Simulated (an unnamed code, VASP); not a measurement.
## One calculation of SnO2, two programs

Contents of INCAR:

```
SYSTEM = SnO2
PREC = Accurate ; ENCUT = 520
EDIFF = 1E-6 ; ISMEAR = 0
SIGMA = 0.05 ; LREAL = .FALSE.
LASPH = .TRUE. ; NELM = 60
ALGO = Normal ; ISIF = 2
LWAVE = .FALSE. ; LCHARG = .FALSE.
GGA = CA ; IBRION = 2
NSW = 50 ; EDIFFG = -0.01
KPAR = 2
```

Contents of KPOINTS:

```
Automatic mesh
0
G
  6 6 10
  0 0 0
```

File POSCAR:

```
SnO2
1.0
    4.2380199704      0.0000000000      0.0000000000
    0.0000000000      4.7817470571      0.0000000000
    0.0000000000      0.0000000000      3.2301776127
Sn O
2 4
Direct
    0.5000000000      0.5000000000      0.5000000000
    0.0000000000      0.0000000000      0.0000000000
    0.3059833077      0.3061758397      0.0000000000
    0.8059833077      0.1938241603      0.5000000000
    0.1940166923      0.8061758397      0.5000000000
    0.6940166923      0.6938241603      0.0000000000
```

Input for the unnamed code:

```yaml
crystal:
  lattice:
    - [4.2380199704, 0.0, 0.0]
    - [0.0, 4.7817470571, 0.0]
    - [0.0, 0.0, 3.2301776127]
  atoms:
    - { symbol: Sn, position: [0.5, 0.5, 0.5] }
    - { symbol: Sn, position: [0.0, 0.0, 0.0] }
    - { symbol: O, position: [0.3059833077, 0.3061758397, 0.0] }
    - { symbol: O, position: [0.8059833077, 0.1938241603, 0.5] }
    - { symbol: O, position: [0.1940166923, 0.8061758397, 0.5] }
    - { symbol: O, position: [0.6940166923, 0.6938241603, 0.0] }
basis:
  ecutwfc: 520.0
kpoints:
  mp_grid: { grid: [6, 6, 10] }
hamiltonian:
  xc: lda
scf:
  occupations: { method: gaussian, width: 0.05 }
output:
  forces: true
  stress: true
  eigenvalues: true
relax:
  adjacent_minimum: "off"
  f_tol: 0.01
  max_steps: 30
```

Change from the starting cell: volume 10.910 Å^3 an atom, stretch along a over the lengths across it, relative to the relaxed cell 0.8864.

Alike in both runs: task relaxation of the atoms; functional LDA; k mesh 6 × 6 × 10; occupations gaussian, width 0.05 eV; no spin polarisation.

```csv
,VASP,unnamed code
version,VASP 6.6.1,unnamed code
potentials or method,"VASP PAW LDA potentials, release 64 (Sn_d, O)","scalar-relativistic, plane waves, PAW"
plane-wave cutoff (eV),520,520
valence electrons in the cell,52,52
```

```csv
,VASP,unnamed code,unnamed code less VASP
"gap on the k mesh at the Fermi level, each at its own relaxed structure (eV)",2.24,2.22,-0.019
```

LDA's correlation is that of Perdew and Zunger in VASP and of Perdew and Wang (1992) in the unnamed code. The unnamed code's warnings: stress scf threshold loose.

Run times:

|  | unnamed code | VASP |
| --- | --- | --- |
| wall time | 40 s | not given |
| run on | 2 threads | 2 cores (one MPI rank each) |
| processor | Intel Xeon Platinum 8375C (Ice Lake) | AMD EPYC 9R45 (Zen 5) |
| launch command | `dft run input.yaml --threads 2 --pin off --max-ram 4096MiB --backend cpu --events-out ev --progress --plain --runs-dir out` | `mpirun -np 2 vasp_std > vasp.out` |

Each time is that of a single run on a host shared with other jobs, which can slow it. The unnamed code's time covers its whole relaxation, of 5 steps. The unnamed code was a development build. These times show the scale of the cost.
